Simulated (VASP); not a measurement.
# ZrNb2N3 (P-3m1) in VASP: single point with PBE

Aim: the single point of ZrNb2N3 with PBE.

Program: VASP 6.6.1. These are calculated values, not measurements. Logs are shortened: lines on timing, memory, paths and dates and some standing lists are left out, and cuts for length are marked.

### 1 The cell of the first run

It takes space group P-3m1 (No. 164, trigonal). The conventional cell has a = 3.233 Å, b = 3.233 Å, c = 7.420 Å, α = 90.00°, β = 90.00°, γ = 120.00°. Within 3.0 Å of Zr (site symmetry -3m) lie 6 N at 2.27 Å. Nb (site symmetry 3m) has 6 N at 2.19 to 2.26 Å and 3 Nb at 2.97 Å within 3.0 Å. N (site symmetry -3m) has 6 Nb at 2.19 Å within 2.9 Å. Within 3.3 Å of N (site symmetry 3m) lie 3 Nb at 2.26 Å and 3 Zr at 2.27 Å and 12 N at 3.06 to 3.23 Å.

The cell was built from a structure type or drawn by symmetry, and may not be a known phase.

### 2 Single point, PBE

Contents of INCAR:

```
SYSTEM = ZrNb2N3
  PREC = Accurate
  ENCUT = 600
  EDIFF = 1E-6
  ISMEAR = 0
  SIGMA = 0.1
  LREAL = .False.
  LASPH = .True.
  NELM = 120
  ALGO = Normal
  ISIF = 2
  LWAVE = .False.
  LCHARG = .False.
  GGA = PE
  NBANDS = 36
  GGA_COMPAT = .False.
```

Contents of KPOINTS:

```
Automatic mesh
0
Gamma
  6 6 4
  0 0 0
```

Contents of POSCAR:

```
ZrNb2N3
1.0
    3.2334586058      0.0000000000      0.0000000000
   -1.6167293029      2.8002572948      0.0000000000
    0.0000000000      0.0000000000      7.4195596057
Zr Nb N
1 2 3
Direct
    0.0000000000      0.0000000000      0.0000000000
    0.6666666667      0.3333333333      0.3445525363
    0.3333333333      0.6666666667      0.6554474637
    0.0000000000      0.0000000000      0.5000000000
    0.6666666667      0.3333333333      0.8265107889
    0.3333333333      0.6666666667      0.1734892111
```

Potentials or basis: VASP PAW PBE potentials, release 64 (Zr_sv, Nb_sv, N).

Command:

```sh
$ cat potpaw_PBE.64/Zr_sv/POTCAR potpaw_PBE.64/Nb_sv/POTCAR potpaw_PBE.64/N/POTCAR > POTCAR
$ mpirun -np 1 vasp_std > vasp.out
```

OUTCAR:

```text
SYSTEM = ZrNb2N3
   PREC = Accurate
   ENCUT = 600
   EDIFF = 1E-6
   ISMEAR = 0
   LREAL = .False.
   LASPH = .True.
   NELM = 120
   ISIF = 2
   GGA = PE

 ion  position               nearest neighbor table
   1  0.000  0.000  0.000-   5 2.27   6 2.27   5 2.27   6 2.27   5 2.27   6 2.27   2 3.17   3 3.17
                             3 3.17   2 3.17   2 3.17   3 3.17
   2  0.667  0.333  0.345-   4 2.19   4 2.19   4 2.19   6 2.26   6 2.26   6 2.26   3 2.97   3 2.97
                             3 2.97   1 3.17   1 3.17   1 3.17
   3  0.333  0.667  0.655-   4 2.19   4 2.19   4 2.19   5 2.26   5 2.26   5 2.26   2 2.97   2 2.97
                             2 2.97   1 3.17   1 3.17   1 3.17
   4  0.000  0.000  0.500-   2 2.19   3 2.19   2 2.19   3 2.19   2 2.19   3 2.19
   5  0.667  0.333  0.827-   3 2.26   3 2.26   3 2.26   1 2.27   1 2.27   1 2.27
   6  0.333  0.667  0.173-   2 2.26   2 2.26   2 2.26   1 2.27   1 2.27   1 2.27

  LATTYP: Found a hexagonal cell.
 ALAT       =     3.2334586058
 C/A-ratio  =     2.2946202535

  Lattice vectors:

 A1 = (   3.2334586058,   0.0000000000,   0.0000000000)
 A2 = (  -1.6167293029,   2.8002572948,   0.0000000000)
 A3 = (   0.0000000000,   0.0000000000,   7.4195596057)

Analysis of symmetry for initial positions (statically):
=====================================================================
 Subroutine PRICEL returns:
 Original cell was already a primitive cell.

 Routine SETGRP: Setting up the symmetry group for a
 hexagonal supercell.

 Subroutine GETGRP returns: Found 12 space group operations
 (whereof 12 operations were pure point group operations)
 out of a pool of 24 trial point group operations.

The static configuration has the point symmetry D_3d.

Analysis of symmetry for dynamics (positions and initial velocities):
=====================================================================
 Subroutine PRICEL returns:
 Original cell was already a primitive cell.

 Routine SETGRP: Setting up the symmetry group for a
 hexagonal supercell.

 Subroutine GETGRP returns: Found 12 space group operations
 (whereof 12 operations were pure point group operations)
 out of a pool of 24 trial point group operations.

The dynamic configuration has the point symmetry D_3d.

 Subroutine INISYM returns: Found 12 space group operations
 (whereof 12 operations are pure point group operations),
 and found     1 'primitive' translations

----------------------------------------------------------------------------------------

                                     Primitive cell

  volume of cell :      67.1805

  direct lattice vectors                    reciprocal lattice vectors
     3.233458606  0.000000000  0.000000000     0.309266368  0.178555021  0.000000000
    -1.616729303  2.800257295  0.000000000     0.000000000  0.357110042  0.000000000
     0.000000000  0.000000000  7.419559606     0.000000000  0.000000000  0.134778889

  length of vectors
     3.233458606  3.233458606  7.419559606     0.357110042  0.357110042  0.134778889

  position of ions in fractional coordinates (direct lattice)
     0.000000000  0.000000000  0.000000000
     0.666666667  0.333333333  0.344552536
     0.333333333  0.666666667  0.655447464
     0.000000000  0.000000000  0.500000000
     0.666666667  0.333333333  0.826510789
     0.333333333  0.666666667  0.173489211

  ion indices of the primitive-cell ions
   primitive index   ion index
                 1           1
                 2           2
                 3           3
                 4           4
                 5           5
                 6           6

----------------------------------------------------------------------------------------

 KPOINTS: Automatic mesh

Automatic generation of k-mesh.
 Grid dimensions read from file:
 generate k-points for:    6    6    4

 Generating k-lattice:

  Cartesian coordinates                     Fractional coordinates (reciprocal lattice)
     0.051544395  0.029759170  0.000000000     0.166666667 -0.000000000  0.000000000
     0.000000000  0.059518340  0.000000000     0.000000000  0.166666667  0.000000000
     0.000000000  0.000000000  0.033694722     0.000000000  0.000000000  0.250000000

  Length of vectors
     0.059518340  0.059518340  0.033694722

  Shift w.r.t. Gamma in fractional coordinates (k-lattice)
     0.000000000  0.000000000  0.000000000

 Subroutine IBZKPT returns following result:
 ===========================================

 Found     24 irreducible k-points:

 Following reciprocal coordinates:
            Coordinates               Weight
  0.000000  0.000000  0.000000      1.000000
  0.166667  0.000000  0.000000      6.000000
  0.333333  0.000000  0.000000      6.000000
  0.500000  0.000000  0.000000      3.000000
  0.166667  0.166667  0.000000      6.000000
  0.333333  0.166667  0.000000     12.000000
[... 16 lines left out ...]
  0.333333  0.166667  0.500000     12.000000
  0.333333  0.333333  0.500000      2.000000
   k-points           NKPTS =     24   k-points in BZ     NKDIM =     24   number of bands    NBANDS=     36
   number of dos      NEDOS =    301   number of ions     NIONS =      6
   total plane-waves  NPLWV =  47040
   dimension x,y,z NGX =    28 NGY =   28 NGZ =   60
   dimension x,y,z NGXF=    56 NGYF=   56 NGZF=  120
   ions per type =               1   2   3
   NGX,Y,Z   is equivalent  to a cutoff of  14.40, 14.40, 13.44 a.u.
   NGXF,Y,Z  is equivalent  to a cutoff of  28.79, 28.79, 26.89 a.u.
 SYSTEM =  ZrNb2N3
   PREC   = accura    normal or accurate (medium, high low for compatibility)
   ISTART =      0    job   : 0-new  1-cont  2-samecut
   ICHARG =      2    charge: 1-file 2-atom 10-const
   ISPIN  =      1    spin polarized calculation?
   LNONCOLLINEAR =      F non collinear calculations
   LSORBIT =      F    spin-orbit coupling
   LASPH  =      T    aspherical Exc in radial PAW
   ENCUT  =  600.0 eV  44.10 Ry    6.64 a.u.   6.46  6.46 14.82*2*pi/ulx,y,z
   NELM   =    120;   NELMIN=  2; NELMDL= -5     # of ELM steps
   EDIFF  = 0.1E-05   stopping-criterion for ELM
   LREAL  =      F    real-space projection
   EDIFFG = 0.1E-04   stopping-criterion for IOM
   NSW    =      0    number of steps for IOM
   IBRION =     -1    ionic relax: 0-MD 1-quasi-New 2-CG
   NFREE  =      0    steps in history (QN), initial steepest desc. (CG)
   ISIF   =      2    stress and relaxation
   ISYM   =      2    0-nonsym 1-usesym 2-fastsym
   POTIM  = 0.5000    time-step for ionic-motion
   TEBEG  =    0.0;   TEEND  =   0.0 temperature during run
   PSTRESS=    0.0 pullay stress
   NELECT =      53.0000    total number of electrons
   NUPDOWN=      -1.0000    fix difference up-down
   EMIN   =  10.00;   EMAX   =-10.00  energy-range for DOS
   EFERMI =   0.00;   METHOD = LEGACY
   ISMEAR =     0;   SIGMA  =   0.10  broadening in eV -4-tet -1-fermi 0-gaus
   EFERMI_NEDOS =   21; number of points for ismear=-14 and -15
   IALGO  =     38    algorithm
   IMIX   =      4    mixing-type and parameters
     AMIX     =   0.40;   BMIX     =  1.00
     AMIX_MAG =   1.60;   BMIX_MAG =  1.00
  volume/ion in A,a.u.               =      11.20        75.56
  Fermi-wavevector in a.u.,A,eV,Ry     =   1.512698  2.858585 31.133617  2.288256
  Thomas-Fermi vector in A             =   2.622588
   LORBIT       =      0    0 simple, 1 ext, 2 COOP (PROOUT), +10 PAW based schemes
   GGA     = PE    functional components
   LHFCALC =     F    Hartree Fock is set to
   AEXX    =    0.0000 exact exchange contribution
   IVDW    =     0    specifies the selected vdW correction
   LEPSILON=     F    determine dielectric tensor
   LRPA    =     F    only Hartree local field effects (RPA)
 non-spin polarized calculation
 Gauss-broadening in eV      SIGMA  =   0.10
  energy-cutoff  :      600.00
  volume of cell :       67.18
 maximum number of plane-waves:      2274
 NGX is ok and might be reduce to    28
   NGX = 13   NGY = 13   NGZ = 29

 number of electron      53.0000000 magnetization

 Free energy of the ion-electron system (eV)
  ---------------------------------------------------
  ext. energy  EPLUGINS =         0.00000000
  ---------------------------------------------------
  free energy    TOTEN  =       -61.32381774 eV

  energy without entropy =      -61.31192828  energy(sigma->0) =      -61.31787301

 E-fermi :  12.9898     XC(G=0): -13.0106

 val. band max:       12.9409489435   @ k =   0.0000   0.0000   0.2500
 cond. band min:      13.0107126886   @ k =   0.3333   0.1667   0.2500
 fundamental gap:      0.0697637451
 Fermi energy:        12.9898154404

 k-point     1 :       0.0000    0.0000    0.0000
  band No.  band energies     occupation
      1     -43.2505      2.00000
      2     -43.1375      2.00000
      3     -36.5769      2.00000
      4     -19.7133      2.00000
      5     -19.1210      2.00000
      6     -19.1210      2.00000
[... 28 lines left out ...]
     35      14.5448      0.00000
     36      16.2347      0.00000

 k-point     2 :       0.1667    0.0000    0.0000
  band No.  band energies     occupation
      1     -43.2299      2.00000
      2     -43.1303      2.00000
      3     -36.5526      2.00000
      4     -19.6739      2.00000
      5     -19.3189      2.00000
      6     -19.1712      2.00000
[... 28 lines left out ...]
     35      15.7737      0.00000
     36      16.8264      0.00000

 k-point     3 :       0.3333    0.0000    0.0000
  band No.  band energies     occupation
      1     -43.1847      2.00000
      2     -43.1198      2.00000
      3     -36.5036      2.00000
      4     -19.6886      2.00000
      5     -19.5789      2.00000
      6     -19.2826      2.00000
[... 28 lines left out ...]
     35      16.8412      0.00000
     36      16.9271      0.00000

 k-point     4 :       0.5000    0.0000    0.0000
  band No.  band energies     occupation
      1     -43.1566      2.00000
      2     -43.1198      2.00000
      3     -36.4788      2.00000
      4     -19.8001      2.00000
      5     -19.6602      2.00000
      6     -19.3003      2.00000
[... 28 lines left out ...]
     35      17.0900      0.00000
     36      18.0785      0.00000

 k-point     5 :       0.1667    0.1667    0.0000
  band No.  band energies     occupation
      1     -43.1968      2.00000
      2     -43.1216      2.00000
      3     -36.5159      2.00000
      4     -19.6484      2.00000
      5     -19.4877      2.00000
      6     -19.3456      2.00000
[... 655 lines left out ...]
 k-point    22 :       0.1667    0.1667    0.5000
  band No.  band energies     occupation
      1     -43.1967      2.00000
      2     -43.1217      2.00000
      3     -36.5159      2.00000
      4     -19.6486      2.00000
      5     -19.4803      2.00000
      6     -19.3552      2.00000
[... 28 lines left out ...]
     35      16.4859      0.00000
     36      17.1712      0.00000

 k-point    23 :       0.3333    0.1667    0.5000
  band No.  band energies     occupation
      1     -43.1568      2.00000
      2     -43.1196      2.00000
      3     -36.4789      2.00000
      4     -19.7265      2.00000
      5     -19.6096      2.00000
      6     -19.4068      2.00000
[... 28 lines left out ...]
     35      16.8180      0.00000
     36      17.6966      0.00000

 k-point    24 :       0.3333    0.3333    0.5000
  band No.  band energies     occupation
      1     -43.1312      2.00000
      2     -43.1312      2.00000
      3     -36.4665      2.00000
      4     -19.6329      2.00000
      5     -19.5851      2.00000
      6     -19.5851      2.00000
[... 28 lines left out ...]
     35      17.2909      0.00000
     36      17.2911      0.00000

------------------------ aborting loop because EDIFF is reached ----------------------------------------

  FORCE on cell =-STRESS in cart. coord.  units (eV):
  Direction    XX          YY          ZZ          XY          YZ          ZX
  --------------------------------------------------------------------------------------
  -------------------------------------------------------------------------------------
  Total       -1.1340090     -1.1340090      3.1424371      0.0000000     -0.0000000      0.0000000
  in kB      -27.0447973    -27.0447973     74.9434707      0.0000000     -0.0000000      0.0000000
  external PRESSURE =       6.9512921 kB  Pullay stress =       0.0000000 kB

 VOLUME and BASIS-vectors are now :
 -----------------------------------------------------------------------------
  energy-cutoff  :      600.00
  volume of cell :       67.18
      direct lattice vectors                 reciprocal lattice vectors
     3.233458606  0.000000000  0.000000000     0.309266368  0.178555021  0.000000000
    -1.616729303  2.800257295  0.000000000     0.000000000  0.357110042  0.000000000
     0.000000000  0.000000000  7.419559606     0.000000000  0.000000000  0.134778889

 POSITION                                       TOTAL-FORCE (eV/Angst)
 -----------------------------------------------------------------------------------
      0.00000      0.00000      0.00000        -0.000000      0.000000     -0.000000
      1.61673      0.93342      2.55643         0.000000      0.000000     -0.584108
     -0.00000      1.86684      4.86313        -0.000000      0.000000      0.584108
      0.00000      0.00000      3.70978        -0.000000      0.000000     -0.000000
      1.61673      0.93342      6.13235         0.000000      0.000000     -0.169183
     -0.00000      1.86684      1.28721        -0.000000      0.000000      0.169183
 -----------------------------------------------------------------------------------
    total drift:                                0.000000     -0.000000      0.000000

  FREE ENERGIE OF THE ION-ELECTRON SYSTEM (eV)
  ---------------------------------------------------
  free  energy   TOTEN  =       -61.3238177445 eV

  energy  without entropy=      -61.3119282785  energy(sigma->0) =      -61.31787301
```

Wall time 64 s (1 thread of Intel Xeon 6975P-C (Granite Rapids), shared host); peak memory 0.23 GiB.

What came out:

```
Free energy            : -61.3238 eV
Pressure               : 0.7 GPa
Largest force          : 0.584 eV/Å
Band gap on the k mesh : zero (an odd number of electrons rules out a gap without spin polarisation)
```

Forces on the atoms (eV/Å):
```
Zr   0.000  0.000  0.000
Nb   0.000  0.000 -0.584
Nb   0.000  0.000  0.584
N    0.000  0.000  0.000
N    0.000  0.000 -0.169
N    0.000  0.000  0.169
```

Stress tensor (GPa, compression positive):
```
-2.70  0.00  0.00
 0.00 -2.70  0.00
 0.00  0.00  7.49
```

Caveat: the k points lie up to 0.37 Å⁻¹ apart, too coarse for converged energies and pressures of a metal.
